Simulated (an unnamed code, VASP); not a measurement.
Two plane-wave programs on Ge

File INCAR:

```
ALGO     = Normal         # electronic algorithm
EDIFF    = 1E-6           # SCF threshold, eV
ENCUT    = 520            # plane-wave cutoff, eV
GGA      = PS             # functional
ISIF     = 2              # what is computed and relaxed
ISMEAR   = 0              # smearing method
LASPH    = True           # aspherical terms in the spheres
LCHARG   = True           # write CHGCAR
LELF     = True           # ELF
LREAL    = False          # projectors in reciprocal space
LVHAR    = True         
LWAVE    = False          # write WAVECAR
NBANDS   = 21             # bands
NELM     = 100            # most SCF steps
PREC     = Accurate       # precision mode
SIGMA    = 0.15           # smearing width, eV
```

Contents of KPOINTS:

```
k-points
0
Gamma
  14 14 14
```

Contents of POSCAR:

```
Ge
1.0
    0.0106078875      2.8287700000      2.8287700000
    2.8287700000      0.0106078875      2.8287700000
    2.8393778875      2.8393778875      0.0000000000
Ge
2
Direct
    0.5000000000      0.5000000000      0.5000000000
    0.7500000000      0.7500000000      0.7500000000
```

Input for the unnamed code:

```yaml
crystal:
  lattice:
    - [0.0106078875, 2.82877, 2.82877]
    - [2.82877, 0.0106078875, 2.82877]
    - [2.8393778875, 2.8393778875, 0.0]
  atoms:
    - { symbol: Ge, position: [0.5, 0.5, 0.5] }
    - { symbol: Ge, position: [0.75, 0.75, 0.75] }
basis:
  ecutwfc: 420
kpoints:
  mp_grid: { grid: [14, 14, 14] }
hamiltonian:
  xc: pbesol
scf:
  occupations: { method: gaussian, width: 0.15 }
output:
  forces: true
  stress: true
  eigenvalues: true
  write_density: true
  write_potential: true
  elf: true
  volumetric_format: npy
```

Change from the starting cell: strain +0.0075 x Voigt [0, 0, 0, 0, 0, 1], atoms carried along.

Alike in both runs: task single point; functional PBEsol; k mesh 14 × 14 × 14; occupations gaussian, width 0.15 eV; no spin polarisation.

|  | VASP | unnamed code |
| --- | --- | --- |
| version | VASP 6.6.1 | unnamed code |
| potentials or method | VASP PAW PBE potentials, release 64 (Ge_d) | scalar-relativistic, plane waves, PAW |
| plane-wave cutoff (eV) | 520 | 420 |
| valence electrons in the cell | 28 | 28 |

|  | VASP | unnamed code | unnamed code less VASP |
| --- | --- | --- | --- |
| gap on the k mesh at the Fermi level (eV) | none | none | - |
| pressure (GPa) | 0.3 | 0.7 | +0.42 |
| traceless stress, the component that is largest in VASP (GPa) | -0.62 | -0.62 | +0.002 |
| rms of the force components (eV/Å) | 0.037 | 0.038 | +0.0005 |

VASP's potentials were made for PBE, not for PBEsol. Atom by atom the forces differ by 0.000 eV/Å (rms over components). A gap of «none» marks a metal or a gap that the smearing closes.

Time and hardware:

|  | unnamed code | VASP |
| --- | --- | --- |
| wall time | 33 s | not given |
| run on | 1 thread | 1 core |
| processor | Intel Xeon at 2.7 GHz | Intel Xeon 8259CL |
| launch command | `dft run input.yaml --threads 1 --pin off --max-ram 2560MiB --backend cpu --events-out ev --progress --plain --runs-dir out` | `mpirun -np 1 vasp_std > vasp.out` |

Each time is that of a single run on a shared host, so it is rough. A run may also have computed things that aren't shown. The unnamed code was a development build.
